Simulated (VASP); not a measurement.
The system is TlPdN.

```
Tl Pd N
1.0
     2.92968   -3.06242    0.00000
     2.92968    3.06242    0.00000
     0.00000    0.00000    3.85491
Tl Pd N
1 1 1
Direct
  0.50000 0.50000 0.00000
  0.00000 0.00000 0.00000
  0.50000 0.50000 0.50000
```

The cell was generated, and may not be a known phase.

- Program: VASP 6.6.1
- Task: relaxation of cell and atoms
- Functional: PBE
- Potentials or basis: VASP PAW PBE potentials, release 64 (Tl_d, Pd, N)
- Cutoff: 600 eV
- k mesh: 3 × 3 × 4
- Occupations: gaussian, width 0.15 eV
- Spin: no spin polarisation

At the start: pressure 2.3 GPa; volume 23.06 Å³/atom.

Task: Where does the relaxation end?

Result: Over 9 steps the energy falls by 131.9 meV/atom and the volume is 21.34 Å³/atom (-7.5 %); space group Cmmm (No. 65, to 0.1 Å) before, P4/mmm (No. 123, to 0.1 Å).

The path:
```tsv
step	energy change (eV)	largest force (eV/Å)	pressure (GPa)	volume (Å³)
1	0.0000	0.0000	2.32	69.17
2	-0.2133	0.0000	-5.58	72.04
3	-0.2730	0.0000	-4.02	71.07
4	-0.3765	0.0000	-1.74	66.08
5	-0.3867	0.0000	-0.53	64.36
6	-0.3868	0.0000	-0.42	64.22
7	-0.3939	0.0000	0.42	63.66
8	-0.3939	0.0000	0.38	63.69
9	-0.3958	0.0000	-0.04	64.01
```

Final structure:
```xyz
3
Lattice="2.7898 -2.7960 0.0000 2.7898 2.7960 0.0000 0.0000 0.0000 4.1031" Properties=species:S:1:pos:R:3 pbc="T T T"
Tl    2.7898    0.0000    0.0000
Pd    2.7898   -2.7960    0.0000
N     2.7898    0.0000    2.0515
```

Caveat: the k points lie up to 0.53 Å⁻¹ apart in the final cell, too coarse for converged energies and pressures of a metal.

Timing: the PBE cell relaxation behind this (3 atoms in its input) needed 2.2 min (wall time) on one MPI rank of Intel Xeon (Emerald Rapids). Command: `mpirun -np 1 vasp_std > vasp.out`. The host was shared with other jobs.
